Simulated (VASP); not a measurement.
# SiC in VASP: relaxation of the atoms with PBE+D3(BJ)

Aim: the relaxation of the atoms of SiC with PBE+D3(BJ).

Everything below comes from runs of VASP 6.6.1. Logs are shortened: lines on timing, memory, paths and dates and some standing lists are left out, and cuts for length are marked.

**1. The cell of the first run**

The cell holds a slab with vacuum, 40 atoms: a = 6.150 Å, b = 8.697 Å, c = 23.150 Å, α = 90.00°, β = 90.00°, γ = 90.00°.

**2. Relaxation of the atoms, PBE+D3(BJ)**

INCAR reads:

```
SYSTEM = SiC
  ALGO = Normal
  DIPOL = 0.5 0.5 0.500
  EDIFF = 1E-6
  EDIFFG = -0.03
  ENCUT = 520
  GGA = PE
  IBRION = 2
  IDIPOL = 3
  ISIF = 2
  ISMEAR = 0
  IVDW = 12
  LASPH = .TRUE.
  LCHARG = .FALSE.
  LDIPOL = .TRUE.
  LREAL = Auto
  LUSENCCL = .FALSE.
  LWAVE = .FALSE.
  NELM = 60
  NSW = 90
  PREC = Accurate
  SIGMA = 0.05
```

KPOINTS reads:

```
k-points
0
G
  5 3 1
  0 0 0
```

POSCAR reads:

```
SiC
1.0
    6.1499993419      0.0000000000      0.0000000000
    0.0000000000      8.6974124780      0.0000000000
    0.0000000000      0.0000000000     23.1499993419
Si C
20 20
Selective dynamics
Direct
    0.2500000000      0.7500000000      0.3671706368  F F F
    0.2500000000      0.2500000000      0.3671706368  F F F
    0.7500000000      0.7500000000      0.3671706368  F F F
    0.7500000000      0.2500000000      0.3671706368  F F F
    0.5000000000      0.5000000000      0.4335853184  F F F
    0.5000000000      0.0000000000      0.4335853184  F F F
    0.0000000000      0.5000000000      0.4335853184  F F F
    0.0000000000      0.0000000000      0.4335853184  F F F
    0.7500000000      0.2500000000      0.5000000000  T T T
    0.7500000000      0.7500000000      0.5000000000  T T T
    0.2500000000      0.2500000000      0.5000000000  T T T
    0.2500000000      0.7500000000      0.5000000000  T T T
    0.0000000000      0.0000000000      0.5664146816  T T T
    0.0000000000      0.5000000000      0.5664146816  T T T
    0.5000000000      0.0000000000      0.5664146816  T T T
    0.5000000000      0.5000000000      0.5664146816  T T T
    0.2500000000      0.7500000000      0.6328293632  T T T
    0.2500000000      0.2500000000      0.6328293632  T T T
    0.7500000000      0.7500000000      0.6328293632  T T T
    0.7500000000      0.2500000000      0.6328293632  T T T
    0.5000000000      0.1250000000      0.3671706368  F F F
    0.5000000000      0.6250000000      0.3671706368  F F F
    0.0000000000      0.1250000000      0.3671706368  F F F
    0.0000000000      0.6250000000      0.3671706368  F F F
    0.7500000000      0.8750000000      0.4335853184  F F F
    0.7500000000      0.3750000000      0.4335853184  F F F
    0.2500000000      0.8750000000      0.4335853184  F F F
    0.2500000000      0.3750000000      0.4335853184  F F F
    0.0000000000      0.6250000000      0.5000000000  T T T
    0.0000000000      0.1250000000      0.5000000000  T T T
    0.5000000000      0.6250000000      0.5000000000  T T T
    0.5000000000      0.1250000000      0.5000000000  T T T
    0.2500000000      0.3750000000      0.5664146816  T T T
    0.2500000000      0.8750000000      0.5664146816  T T T
    0.7500000000      0.3750000000      0.5664146816  T T T
    0.7500000000      0.8750000000      0.5664146816  T T T
    0.5000000000      0.1250000000      0.6328293632  T T T
    0.5000000000      0.6250000000      0.6328293632  T T T
    0.0000000000      0.1250000000      0.6328293632  T T T
    0.0000000000      0.6250000000      0.6328293632  T T T
```

Potentials or basis: VASP PAW PBE potentials, release 64 (Si, C).

Run with:

```bash
> cat potpaw_PBE.64/Si/POTCAR potpaw_PBE.64/C/POTCAR > POTCAR
> mpirun -np 1 vasp_std > vasp.out
```

OUTCAR:

```text
SYSTEM = SiC
   EDIFF = 1E-6
   EDIFFG = -0.03
   ENCUT = 520
   GGA = PE
   IBRION = 2
   ISIF = 2
   ISMEAR = 0
   IVDW = 12
   LASPH = .TRUE.
   LREAL = Auto
   NELM = 60
   NSW = 90
   PREC = Accurate
 IVDW          = 12

 ion  position               nearest neighbor table
   1  0.250  0.750  0.367-  27 1.88  24 1.88  22 1.88  12 3.07   5 3.07   6 3.07   7 3.07   8 3.07
                             3 3.07   3 3.07
   2  0.250  0.250  0.367-  28 1.88  23 1.88  21 1.88  11 3.07   5 3.07   6 3.07   7 3.07   8 3.07
                             4 3.07   4 3.07
   3  0.750  0.750  0.367-  25 1.88  24 1.88  22 1.88  10 3.07   5 3.07   6 3.07   7 3.07   8 3.07
                             1 3.07   1 3.07
   4  0.750  0.250  0.367-  26 1.88  23 1.88  21 1.88   9 3.07   5 3.07   6 3.07   7 3.07   8 3.07
                             2 3.07   2 3.07
   5  0.500  0.500  0.434-  22 1.88  31 1.88  28 1.88  26 1.88  16 3.07  10 3.07  11 3.07  12 3.07
                             1 3.07   2 3.07   3 3.07   4 3.07   9 3.07   7 3.07   7 3.07
   6  0.500  0.000  0.434-  21 1.88  32 1.88  27 1.88  25 1.88  15 3.07  10 3.07  11 3.07  12 3.07
                             1 3.07   2 3.07   3 3.07   4 3.07   9 3.07   8 3.07   8 3.07
   7  0.000  0.500  0.434-  24 1.88  29 1.88  28 1.88  26 1.88  14 3.07  10 3.07  11 3.07  12 3.07
                             1 3.07   2 3.07   3 3.07   4 3.07   9 3.07   5 3.07   5 3.07
   8  0.000  0.000  0.434-  23 1.88  30 1.88  27 1.88  25 1.88  13 3.07  10 3.07  11 3.07  12 3.07
                             1 3.07   2 3.07   3 3.07   4 3.07   9 3.07   6 3.07   6 3.07
   9  0.750  0.250  0.500-  26 1.88  35 1.88  32 1.88  30 1.88   4 3.07  20 3.07  14 3.07  15 3.07
[... 51 lines left out ...]
 A1 = (   6.1499993419,   0.0000000000,   0.0000000000)
 A2 = (   0.0000000000,   8.6974124780,   0.0000000000)
 A3 = (   0.0000000000,   0.0000000000,  23.1499993419)

Analysis of symmetry for initial positions (statically):
=====================================================================
 Subroutine PRICEL returns following result:

  LATTYP: Found a simple orthorhombic cell.
 ALAT       =     3.0749996710
 B/A-ratio  =     1.4142135624
 C/A-ratio  =     7.5284558761
[... 12 lines left out ...]
 Subroutine GETGRP returns: Found  4 space group operations
 (whereof  4 operations were pure point group operations)
 out of a pool of  8 trial point group operations.

The static configuration has the point symmetry C_2v.

Analysis of symmetry for dynamics (positions and initial velocities):
=====================================================================
 Subroutine PRICEL returns following result:

  LATTYP: Found a simple orthorhombic cell.
 ALAT       =     3.0749996710
 B/A-ratio  =     1.4142135624
 C/A-ratio  =     7.5284558761
[... 12 lines left out ...]
 Subroutine GETGRP returns: Found  4 space group operations
 (whereof  4 operations were pure point group operations)
 out of a pool of  8 trial point group operations.

The dynamic configuration has the point symmetry C_2v.

Analysis of constrained symmetry for selective dynamics:
=====================================================================
[... 149 lines left out ...]
   LRPA    =     F    only Hartree local field effects (RPA)
 conjugate gradient relaxation of ions
 non-spin polarized calculation
 Gauss-broadening in eV      SIGMA  =   0.05
  energy-cutoff  :      520.00
  volume of cell :     1238.27
 maximum number of plane-waves:     33398
 NGX is ok and might be reduce to    48

--------------------------------------- Ionic step        1  -------------------------------------------

 number of electron     159.9999986 magnetization

 Free energy of the ion-electron system (eV)
  ---------------------------------------------------
  ext. energy  EPLUGINS =         0.00000000
  ---------------------------------------------------
  free energy    TOTEN  =      -276.38209197 eV

  energy without entropy =     -276.36946512  energy(sigma->0) =     -276.37577854

------------------------ aborting loop because EDIFF is reached ----------------------------------------

 Edisp (eV)   -9.16587

 E8    (eV) :    -3.5670
[... 219 lines left out ...]
  FREE ENERGIE OF THE ION-ELECTRON SYSTEM (eV)
  ---------------------------------------------------
  free  energy   TOTEN  =      -287.3960251335 eV

  energy  without entropy=     -287.3875529351  energy(sigma->0) =     -287.39178903

 dipolmoment           0.000000      0.000000     -0.036567 electrons x Angstroem

 vacuum level on the upper side and lower side of the slab       (xc-potential included)        -0.031        -0.227

[... ionic steps 4 to 16 ...]

--------------------------------------- Ionic step       17  -------------------------------------------

 number of electron     159.9999989 magnetization

------------------------ aborting loop because EDIFF is reached ----------------------------------------
[... 151 lines left out ...]
--------------------------------------- Ionic step       19  -------------------------------------------

 number of electron     159.9999989 magnetization

 dipolmoment           0.000000      0.000000      0.056115 electrons x Angstroem

 Free energy of the ion-electron system (eV)
  ---------------------------------------------------
  ext. energy  EPLUGINS =         0.00000000
  ---------------------------------------------------
  free energy    TOTEN  =      -278.81082395 eV

  energy without entropy =     -278.80253222  energy(sigma->0) =     -278.80667808

 E-fermi :  -0.4174     XC(G=0):  -4.5693

 val. band max:       -0.4292886237   @ k =   0.0000   0.0000   0.0000
 cond. band min:      -0.3872445355   @ k =   0.0000   0.0000   0.0000
 fundamental gap:      0.0420440881
 Fermi energy:        -0.4173737495

 k-point     1 :       0.0000    0.0000    0.0000
  band No.  band energies     occupation
      1     -16.3482      2.00000
      2     -15.1126      2.00000
      3     -14.8749      2.00000
      4     -14.6863      2.00000
      5     -13.8344      2.00000
      6     -13.6131      2.00000
[... 559 lines left out ...]
     91       3.0649      0.00000
     92       3.3092      0.00000
 [bands above 92 left out]

------------------------ aborting loop because EDIFF is reached ----------------------------------------

 vacuum level on the upper side and lower side of the slab       (xc-potential included)         0.083        -0.105

 Edisp (eV)   -9.24287

 E8    (eV) :    -3.5989

  FORCE on cell =-STRESS in cart. coord.  units (eV):
  Direction    XX          YY          ZZ          XY          YZ          ZX
  --------------------------------------------------------------------------------------
  -------------------------------------------------------------------------------------
  Total      -1.67743   -11.40615    -6.32044     0.00000     5.54681     0.00000
  in kB      -2.17040   -14.75821    -8.17791     0.00000     7.17691     0.00000
  external pressure =       -8.37 kB  Pullay stress =        0.00 kB
[... 55 lines left out ...]
  FREE ENERGIE OF THE ION-ELECTRON SYSTEM (eV)
  ---------------------------------------------------
  free  energy   TOTEN  =      -288.0536934725 eV

  energy  without entropy=     -288.0454017426  energy(sigma->0) =     -288.04954761

 reached required accuracy - stopping structural energy minimisation

 vacuum level on the upper side and lower side of the slab         4.744         4.551
```

OSZICAR:

```text
N       E                     dE             d eps       ncg     rms          rms(c)
DAV:   1     0.109845621376E+04    0.10985E+04   -0.61225E+04  1236   0.125E+03
DAV:   2    -0.130163507649E+03   -0.12286E+04   -0.11796E+04  1688   0.265E+02
[... 237 lines left out ...]
       N       E                     dE             d eps       ncg     rms          rms(c)
DAV:   1    -0.278810764123E+03   -0.10875E-02   -0.70529E-02  1212   0.843E-01    0.656E-02
DAV:   2    -0.278810851168E+03   -0.87045E-04   -0.15057E-03  1521   0.115E-01    0.361E-02
DAV:   3    -0.278810830240E+03    0.20928E-04   -0.14641E-04  1406   0.406E-02    0.247E-02
DAV:   4    -0.278810824547E+03    0.56931E-05   -0.39978E-05  1343   0.234E-02    0.146E-02
DAV:   5    -0.278810823699E+03    0.84810E-06   -0.22846E-05  1337   0.167E-02    0.712E-03
DAV:   6    -0.278810823947E+03   -0.24783E-06   -0.54261E-06  1289   0.740E-03
  19 F= -.28805369E+03 E0= -.28804955E+03  d E =-.469835E-03
```

Wall time 31 min (1 × NVIDIA H100 80GB with 1 thread of AMD EPYC 7R13 (Zen 3), shared host); peak memory 2 GiB.

Results:

| Quantity | Value |
| --- | --- |
| Free energy | -288.0537 eV |
| Energy gained by relaxing | 62.6 meV/atom |
| Ionic steps | 19 |
| Band gap on the k mesh | 0.01 eV |
| Dispersion energy per atom | -0.231 eV |

Step by step:
```tsv
step	energy change (eV)	largest force on free atoms (eV/Å)	pressure (GPa)
1	0.0000	3.2358	-2.11
2	-1.8377	1.6600	-1.39
3	-1.8481	1.6939	-1.32
4	-2.3977	0.4851	-1.09
5	-2.4036	0.5146	-1.06
6	-2.4504	0.2862	-1.10
7	-2.4529	0.1937	-1.09
8	-2.4647	0.1151	-1.09
9	-2.4659	0.2042	-1.08
10	-2.4759	0.1376	-1.06
11	-2.4844	0.1591	-1.02
12	-2.4947	0.0844	-0.96
13	-2.4964	0.1095	-0.93
14	-2.5027	0.0823	-0.88
15	-2.5035	0.1110	-0.85
16	-2.5036	0.1198	-0.85
17	-2.5046	0.0809	-0.82
18	-2.5053	0.0332	-0.83
19	-2.5057	0.0297	-0.84
```

Final structure:
```yaml
crystal:
  lattice:
    - [6.15000, 0.00000, 0.00000]
    - [0.00000, 8.69741, 0.00000]
    - [0.00000, 0.00000, 23.15000]
  atoms:
    - { symbol: Si, position: [0.25000, 0.75000, 0.36717] }
    - { symbol: Si, position: [0.25000, 0.25000, 0.36717] }
    - { symbol: Si, position: [0.75000, 0.75000, 0.36717] }
    - { symbol: Si, position: [0.75000, 0.25000, 0.36717] }
    - { symbol: Si, position: [0.50000, 0.50000, 0.43359] }
    - { symbol: Si, position: [0.50000, 0.00000, 0.43359] }
    - { symbol: Si, position: [0.00000, 0.50000, 0.43359] }
    - { symbol: Si, position: [0.00000, 0.00000, 0.43359] }
    - { symbol: Si, position: [0.75000, 0.24641, 0.49939] }
    - { symbol: Si, position: [0.75000, 0.74641, 0.49939] }
    - { symbol: Si, position: [0.25000, 0.24641, 0.49939] }
    - { symbol: Si, position: [0.25000, 0.74641, 0.49939] }
    - { symbol: Si, position: [0.00000, 0.99938, 0.56901] }
    - { symbol: Si, position: [0.00000, 0.49938, 0.56901] }
    - { symbol: Si, position: [0.50000, 0.99938, 0.56901] }
    - { symbol: Si, position: [0.50000, 0.49938, 0.56901] }
    - { symbol: Si, position: [0.25000, 0.72448, 0.62248] }
    - { symbol: Si, position: [0.25000, 0.22448, 0.62248] }
    - { symbol: Si, position: [0.75000, 0.72448, 0.62248] }
    - { symbol: Si, position: [0.75000, 0.22448, 0.62248] }
    - { symbol: C, position: [0.50000, 0.12500, 0.36717] }
    - { symbol: C, position: [0.50000, 0.62500, 0.36717] }
    - { symbol: C, position: [0.00000, 0.12500, 0.36717] }
    - { symbol: C, position: [0.00000, 0.62500, 0.36717] }
    - { symbol: C, position: [0.75000, 0.87500, 0.43359] }
    - { symbol: C, position: [0.75000, 0.37500, 0.43359] }
    - { symbol: C, position: [0.25000, 0.87500, 0.43359] }
    - { symbol: C, position: [0.25000, 0.37500, 0.43359] }
    - { symbol: C, position: [0.00000, 0.62233, 0.50064] }
    - { symbol: C, position: [0.00000, 0.12233, 0.50064] }
    - { symbol: C, position: [0.50000, 0.62233, 0.50064] }
    - { symbol: C, position: [0.50000, 0.12233, 0.50064] }
    - { symbol: C, position: [0.25000, 0.37682, 0.56684] }
    - { symbol: C, position: [0.25000, 0.87682, 0.56684] }
    - { symbol: C, position: [0.75000, 0.37682, 0.56684] }
    - { symbol: C, position: [0.75000, 0.87682, 0.56684] }
    - { symbol: C, position: [0.50000, 0.12641, 0.63363] }
    - { symbol: C, position: [0.50000, 0.62641, 0.63363] }
    - { symbol: C, position: [0.00000, 0.12641, 0.63363] }
    - { symbol: C, position: [0.00000, 0.62641, 0.63363] }
```

Caveat: semilocal functionals underestimate gaps, and a narrow one can read as zero.

The gap in the log of VASP goes by the Fermi energy; the results here count the filled bands.